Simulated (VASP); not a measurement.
# K2SiB2 (Cmmm) in VASP: relaxation of cell and atoms with PBE

Aim: the relaxation of cell and atoms of K2SiB2 with PBE.

Program: VASP 6.6.1. These are calculated values, not measurements. Logs are shortened: lines on timing, memory, paths and dates and some standing lists are left out, and cuts for length are marked.

### 1 The cell of the first run

Symmetry: Cmmm, No. 65, orthorhombic system. The conventional cell has a = 3.937 Å, b = 14.475 Å, c = 3.816 Å, α = 90.00°, β = 90.00°, γ = 90.00°. Within 4.0 Å of K (site symmetry m2m) lie 6 B at 2.90 to 3.03 Å and 4 Si at 3.38 Å and 7 K at 3.82 to 3.95 Å. Si (site symmetry mmm) has 2 B at 2.91 Å and 8 K at 3.38 Å and 4 Si at 3.82 to 3.94 Å within 4.0 Å. B (site symmetry m2m) has 2 B at 2.42 Å and 6 K at 2.90 to 3.03 Å and 1 Si at 2.91 Å within 3.2 Å.

The cell was generated, and may not be a known phase.

### 2 Relaxation of cell and atoms, PBE

INCAR

```
SYSTEM = K2SiB2
ALGO     = Normal         ! electronic algorithm
EDIFF    = 1E-7           ! SCF threshold, eV
EDIFFG   = -0.04          ! ionic threshold
ENCUT    = 1230           ! plane-wave cutoff, eV
GGA      = PE             ! functional
GGA_COMPAT= .False.      
IBRION   = 2              ! ionic algorithm
ISIF     = 3              ! what is computed and relaxed
ISMEAR   = 0              ! smearing method
LASPH    = .True.         ! aspherical terms in the spheres
LCHARG   = .False.        ! write CHGCAR
LREAL    = .False.        ! projectors in reciprocal space
LWAVE    = .False.        ! write WAVECAR
NELM     = 120            ! most SCF steps
NELMIN   = 4            
NSW      = 90             ! ionic steps
PREC     = Accurate       ! precision mode
SIGMA    = 0.1            ! smearing width, eV
```

KPOINTS

```
k-points
0
Gamma
  4 4 4
  0 0 0
```

POSCAR

```
K2SiB2
1.0
    1.9684085700     -7.2377031900      0.0000000000
    1.9684085700      7.2377031900      0.0000000000
    0.0000000000      0.0000000000      3.8162467700
K Si B
2 1 2
Direct
    0.3634366800      0.6365633200      0.5000000000
    0.6365633200      0.3634366800      0.5000000000
    0.0000000000      0.0000000000      0.0000000000
    0.2010860400      0.7989139600      0.0000000000
    0.7989139600      0.2010860400      0.0000000000
```

Potentials or basis: VASP PAW PBE potentials, release 64 (K_sv, Si, B_h).

The run is started by

```
> cat potpaw_PBE.64/K_sv/POTCAR potpaw_PBE.64/Si/POTCAR potpaw_PBE.64/B_h/POTCAR > POTCAR
> mpirun -np 1 vasp_std > vasp.out
```

OUTCAR:

```text
SYSTEM = K2SiB2
   EDIFF = 1E-7
   EDIFFG = -0.04
   ENCUT = 1230
   GGA = PE
   IBRION = 2
   ISIF = 3
   ISMEAR = 0
   LASPH = .True.
   LREAL = .False.
   NELM = 120
   NELMIN = 4
   NSW = 90
   PREC = Accurate

 ion  position               nearest neighbor table
   1  0.363  0.637  0.500-   3 3.38   3 3.38   3 3.38   3 3.38
   2  0.637  0.363  0.500-   3 3.38   3 3.38   3 3.38   3 3.38
   3  0.000  0.000  0.000-   2 3.38   2 3.38   1 3.38   1 3.38   2 3.38   2 3.38   1 3.38   1 3.38

   4  0.201  0.799  0.000-
   5  0.799  0.201  0.000-

  LATTYP: Found a base centered orthorhombic cell.
 ALAT       =     3.9368171400
 B/A-ratio  =     3.6769313548
 C/A-ratio  =     0.9693736423

  Lattice vectors:

 A1 = (   1.9684085700,  -7.2377031900,   0.0000000000)
 A2 = (   1.9684085700,   7.2377031900,   0.0000000000)
 A3 = (   0.0000000000,   0.0000000000,   3.8162467700)

Analysis of symmetry for initial positions (statically):
=====================================================================
 Subroutine PRICEL returns:
 Original cell was already a primitive cell.

 Routine SETGRP: Setting up the symmetry group for a
 base centered orthorhombic supercell.

 Subroutine GETGRP returns: Found  8 space group operations
 (whereof  8 operations were pure point group operations)
 out of a pool of  8 trial point group operations.

The static configuration has the point symmetry D_2h.

Analysis of symmetry for dynamics (positions and initial velocities):
=====================================================================
 Subroutine PRICEL returns:
 Original cell was already a primitive cell.

 Routine SETGRP: Setting up the symmetry group for a
 base centered orthorhombic supercell.

 Subroutine GETGRP returns: Found  8 space group operations
 (whereof  8 operations were pure point group operations)
 out of a pool of  8 trial point group operations.

The dynamic configuration has the point symmetry D_2h.

 Subroutine INISYM returns: Found  8 space group operations
 (whereof  8 operations are pure point group operations),
 and found     1 'primitive' translations

----------------------------------------------------------------------------------------

                                     Primitive cell

  volume of cell :     108.7383

  direct lattice vectors                    reciprocal lattice vectors
     1.968408570 -7.237703190  0.000000000     0.254012306 -0.069082689  0.000000000
     1.968408570  7.237703190  0.000000000     0.254012306  0.069082689  0.000000000
     0.000000000  0.000000000  3.816246770     0.000000000  0.000000000  0.262037562

  length of vectors
     7.500598627  7.500598627  3.816246770     0.263238807  0.263238807  0.262037562

  position of ions in fractional coordinates (direct lattice)
     0.363436680  0.636563320  0.500000000
     0.636563320  0.363436680  0.500000000
     0.000000000  0.000000000  0.000000000
     0.201086040  0.798913960  0.000000000
     0.798913960  0.201086040  0.000000000

  ion indices of the primitive-cell ions
   primitive index   ion index
                 1           1
                 2           2
                 3           3
                 4           4
                 5           5

----------------------------------------------------------------------------------------

 KPOINTS: k-points

Automatic generation of k-mesh.
 Grid dimensions read from file:
 generate k-points for:    4    4    4

 Generating k-lattice:

  Cartesian coordinates                     Fractional coordinates (reciprocal lattice)
     0.063503076 -0.017270672  0.000000000     0.250000000  0.000000000  0.000000000
     0.063503076  0.017270672  0.000000000     0.000000000  0.250000000  0.000000000
     0.000000000  0.000000000  0.065509391     0.000000000  0.000000000  0.250000000

  Length of vectors
     0.065809702  0.065809702  0.065509391

  Shift w.r.t. Gamma in fractional coordinates (k-lattice)
     0.000000000  0.000000000  0.000000000

 Subroutine IBZKPT returns following result:
 ===========================================

 Found     21 irreducible k-points:

 Following reciprocal coordinates:
            Coordinates               Weight
  0.000000  0.000000  0.000000      1.000000
  0.250000  0.000000  0.000000      4.000000
  0.500000  0.000000  0.000000      2.000000
  0.250000  0.250000  0.000000      2.000000
  0.500000  0.250000  0.000000      4.000000
 -0.250000  0.250000  0.000000      2.000000
[... 13 lines left out ...]
 -0.250000  0.250000  0.500000      2.000000
  0.500000  0.500000  0.500000      1.000000
   k-points           NKPTS =     21   k-points in BZ     NKDIM =     21   number of bands    NBANDS=     18
   number of dos      NEDOS =    301   number of ions     NIONS =      5
   total plane-waves  NPLWV = 388800
   dimension x,y,z NGX =    90 NGY =   90 NGZ =   48
   dimension x,y,z NGXF=   180 NGYF=  180 NGZF=   96
   ions per type =               2   1   2
   NGX,Y,Z   is equivalent  to a cutoff of  19.95, 19.95, 20.91 a.u.
   NGXF,Y,Z  is equivalent  to a cutoff of  39.90, 39.90, 41.82 a.u.
 SYSTEM =  K2SiB2
   PREC   = accura    normal or accurate (medium, high low for compatibility)
   ISTART =      0    job   : 0-new  1-cont  2-samecut
   ICHARG =      2    charge: 1-file 2-atom 10-const
   ISPIN  =      1    spin polarized calculation?
   LNONCOLLINEAR =      F non collinear calculations
   LSORBIT =      F    spin-orbit coupling
   LASPH  =      T    aspherical Exc in radial PAW
   ENCUT  = 1230.0 eV  90.40 Ry    9.51 a.u.  21.45 21.45 10.91*2*pi/ulx,y,z
   NELM   =    120;   NELMIN=  4; NELMDL= -5     # of ELM steps
   EDIFF  = 0.1E-06   stopping-criterion for ELM
   LREAL  =      F    real-space projection
   EDIFFG = -.4E-01   stopping-criterion for IOM
   NSW    =     90    number of steps for IOM
   IBRION =      2    ionic relax: 0-MD 1-quasi-New 2-CG
   NFREE  =      1    steps in history (QN), initial steepest desc. (CG)
   ISIF   =      3    stress and relaxation
   ISYM   =      2    0-nonsym 1-usesym 2-fastsym
   POTIM  = 0.5000    time-step for ionic-motion
   TEBEG  =    0.0;   TEEND  =   0.0 temperature during run
   PSTRESS=    0.0 pullay stress
   NELECT =      28.0000    total number of electrons
   NUPDOWN=      -1.0000    fix difference up-down
   EMIN   =  10.00;   EMAX   =-10.00  energy-range for DOS
   EFERMI =   0.00;   METHOD = LEGACY
   ISMEAR =     0;   SIGMA  =   0.10  broadening in eV -4-tet -1-fermi 0-gaus
   EFERMI_NEDOS =   21; number of points for ismear=-14 and -15
   IALGO  =     38    algorithm
   IMIX   =      4    mixing-type and parameters
     AMIX     =   0.40;   BMIX     =  1.00
     AMIX_MAG =   1.60;   BMIX_MAG =  1.00
  volume/ion in A,a.u.               =      21.75       146.76
  Fermi-wavevector in a.u.,A,eV,Ry     =   1.041518  1.968183 14.759046  1.084759
  Thomas-Fermi vector in A             =   2.176142
   LORBIT       =      0    0 simple, 1 ext, 2 COOP (PROOUT), +10 PAW based schemes
   GGA     = PE    functional components
   LHFCALC =     F    Hartree Fock is set to
   AEXX    =    0.0000 exact exchange contribution
   IVDW    =     0    specifies the selected vdW correction
   LEPSILON=     F    determine dielectric tensor
   LRPA    =     F    only Hartree local field effects (RPA)
 conjugate gradient relaxation of ions
 non-spin polarized calculation
 Gauss-broadening in eV      SIGMA  =   0.10
  energy-cutoff  :     1230.00
  volume of cell :      108.74
 maximum number of plane-waves:     10706
 NGX is ok and might be reduce to    90

--------------------------------------- Ionic step        1  -------------------------------------------

 number of electron      28.0000000 magnetization

 Free energy of the ion-electron system (eV)
  ---------------------------------------------------
  ext. energy  EPLUGINS =         0.00000000
  ---------------------------------------------------
  free energy    TOTEN  =       -13.31930751 eV

  energy without entropy =      -13.29549823  energy(sigma->0) =      -13.30740287

------------------------ aborting loop because EDIFF is reached ----------------------------------------

  FORCE on cell =-STRESS in cart. coord.  units (eV):
  Direction    XX          YY          ZZ          XY          YZ          ZX
  --------------------------------------------------------------------------------------
  -------------------------------------------------------------------------------------
  Total       -0.8594188     -5.7509509      3.5008167     -0.0000000      0.0000000      0.0000000
  in kB      -12.6628941    -84.7359657     51.5819189     -0.0000000      0.0000000      0.0000000
  external PRESSURE =     -15.2723136 kB  Pullay stress =       0.0000000 kB
[... 98 lines left out ...]
  FREE ENERGIE OF THE ION-ELECTRON SYSTEM (eV)
  ---------------------------------------------------
  free  energy   TOTEN  =       -15.7182784188 eV

  energy  without entropy=      -15.7077039580  energy(sigma->0) =      -15.71299119

 E-fermi :   3.1989     XC(G=0):  -9.1847

 val. band max:        3.1676656569   @ k =   0.5000   0.0000   0.5000
 cond. band min:       3.2341629585   @ k =   0.5000   0.5000   0.2500
 fundamental gap:      0.0664973015
 Fermi energy:         3.1988998265

 k-point     1 :       0.0000    0.0000    0.0000
  band No.  band energies     occupation
      1     -28.0606      2.00000
      2     -27.8553      2.00000
      3     -12.3048      2.00000
      4     -11.4664      2.00000
      5     -11.1912      2.00000
      6     -10.9842      2.00000
[... 10 lines left out ...]
     17       7.3016      0.00000
     18       7.7244      0.00000
[... 403 lines left out ...]
      2     -27.9566      2.00000
      3     -11.6839      2.00000
      4     -11.6296      2.00000
      5     -11.4174      2.00000
      6     -11.3763      2.00000
[... 10 lines left out ...]
     17       6.8858      0.00000
     18       8.2075      0.00000

[... ionic steps 4 to 21 ...]

--------------------------------------- Ionic step       22  -------------------------------------------

 number of electron      28.0000001 magnetization

------------------------ aborting loop because EDIFF is reached ----------------------------------------

  FORCE on cell =-STRESS in cart. coord.  units (eV):
  Direction    XX          YY          ZZ          XY          YZ          ZX
  --------------------------------------------------------------------------------------
  -------------------------------------------------------------------------------------
  Total        0.3415607      0.0350809      0.0651622     -0.0000000      0.0000000      0.0000000
  in kB        5.4194286      0.5566170      1.0339066     -0.0000000      0.0000000      0.0000000
  external PRESSURE =       2.3366507 kB  Pullay stress =       0.0000000 kB
[... 63 lines left out ...]
  energy  without entropy=      -18.2294153693  energy(sigma->0) =      -18.23380204

--------------------------------------- Ionic step       24  -------------------------------------------

 number of electron      28.0000001 magnetization

 Free energy of the ion-electron system (eV)
  ---------------------------------------------------
  ext. energy  EPLUGINS =         0.00000000
  ---------------------------------------------------
  free energy    TOTEN  =       -18.23865662 eV

  energy without entropy =      -18.22951069  energy(sigma->0) =      -18.23408365

 E-fermi :   2.9527     XC(G=0):  -9.0069

 val. band max:        2.9035035395   @ k =   0.2500   0.2500   0.2500
 cond. band min:       2.9635215710   @ k =   0.2500   0.2500   0.5000
 fundamental gap:      0.0600180315
 Fermi energy:         2.9526861874

 k-point     1 :       0.0000    0.0000    0.0000
  band No.  band energies     occupation
      1     -28.2434      2.00000
      2     -28.1062      2.00000
      3     -12.3378      2.00000
      4     -11.6525      2.00000
      5     -11.4488      2.00000
      6     -11.2972      2.00000
[... 10 lines left out ...]
     17       6.7025      0.00000
     18       7.3437      0.00000
[... 450 lines left out ...]
  FREE ENERGIE OF THE ION-ELECTRON SYSTEM (eV)
  ---------------------------------------------------
  free  energy   TOTEN  =       -18.2386566204 eV

  energy  without entropy=      -18.2295106854  energy(sigma->0) =      -18.23408365

 reached required accuracy - stopping structural energy minimisation
```

Wall time 59 min (1 thread of Intel Xeon Platinum 8488C (Sapphire Rapids), shared host); peak memory 0.89 GiB.

What came out:

| Property | Result |
| --- | --- |
| Free energy | -18.2387 eV |
| Relaxed volume | 20.28 Å³/atom |
| Relaxed cell | a = 6.417 Å, b = 6.417 Å, c = 5.226 Å, α = 90.00°, β = 90.00°, γ = 151.88° |
| Space group after relaxing (to 0.1 Å) | Cmmm (No. 65) |
| Energy gained by relaxing | 983.9 meV/atom |
| Ionic steps | 24 |
| Pressure after relaxing | 0.0 GPa |
| Largest force after relaxing | 0.028 eV/Å |
| Band gap on the k mesh | zero (bands 14 and 15 overlap by 0.34 eV) |

Forces on the atoms (eV/Å):
```
K    0.000 -0.012  0.000
K    0.000  0.012  0.000
Si   0.000  0.000  0.000
B    0.000 -0.028  0.000
B    0.000  0.028  0.000
```

Step by step:
```tsv
step	energy change (eV)	largest force (eV/Å)	pressure (GPa)	volume (Å³)
1	0.0000	1.9569	-1.53	108.74
2	-0.7723	1.5047	-1.84	105.29
3	-2.3990	1.2319	0.11	92.85
4	-2.8389	1.1228	0.19	91.62
5	-3.7107	1.4423	2.58	87.04
6	-3.7170	2.0907	4.84	84.92
7	-3.7441	1.7420	3.87	85.74
8	-4.0624	1.2909	2.72	87.24
9	-4.6319	0.6044	0.85	91.53
10	-3.9104	1.4595	0.30	98.87
11	-4.6962	0.4380	0.27	93.37
12	-4.7711	0.4049	0.09	94.00
13	-4.8298	0.4905	-0.11	95.39
14	-4.8305	0.4443	-0.10	95.28
15	-4.8556	0.3569	0.20	95.24
16	-4.8835	0.0848	1.02	95.10
17	-4.9021	0.0250	0.54	97.28
18	-4.9070	0.0962	0.16	99.32
19	-4.9131	0.0487	-0.01	100.17
20	-4.9170	0.1049	-0.29	101.74
21	-4.9171	0.0767	-0.24	101.46
22	-4.9188	0.0374	0.23	100.98
23	-4.9189	0.0443	0.14	101.07
24	-4.9193	0.0285	0.01	101.42
```

Final structure:
```
K Si B
1.0
     1.55888   -6.22461    0.00000
     1.55888    6.22461    0.00000
     0.00000    0.00000    5.22620
K Si B
2 1 2
Direct
  0.37184 0.62816 0.50000
  0.62816 0.37184 0.50000
  0.00000 0.00000 0.00000
  0.23678 0.76322 0.00000
  0.76322 0.23678 0.00000
```

Levels at points of the mesh, in eV from the Fermi level:
| k point | band 12 | band 13 | band 14 | band 15 | band 16 | band 17 |
| --- | --- | --- | --- | --- | --- | --- |
| (0.00, 0.00, 0.00) | -2.61 | -2.43 | -0.74 | 1.11 | 2.76 | 3.75 |
| (0.50, 0.00, 0.00) | -2.32 | -0.27 | -0.19 | 0.53 | 1.07 | 1.69 |
| (0.50, 0.50, 0.00) | -2.41 | -1.54 | -0.77 | -0.33 | 2.30 | 2.51 |
| (0.00, 0.00, 0.50) | -3.33 | -2.62 | -0.83 | 2.43 | 2.74 | 3.24 |
| (0.50, 0.00, 0.50) | -2.20 | -0.56 | 0.01 | 0.40 | 0.49 | 1.42 |
| (0.50, 0.50, 0.50) | -2.63 | -1.68 | -1.49 | -0.12 | 3.48 | 3.57 |

Caveat: the k points lie up to 0.52 Å⁻¹ apart in the final cell; a cell axis changed by over 15 % at a fixed basis, so the end point is rough.

The gap in the log of VASP goes by the Fermi energy; the results here count the filled bands.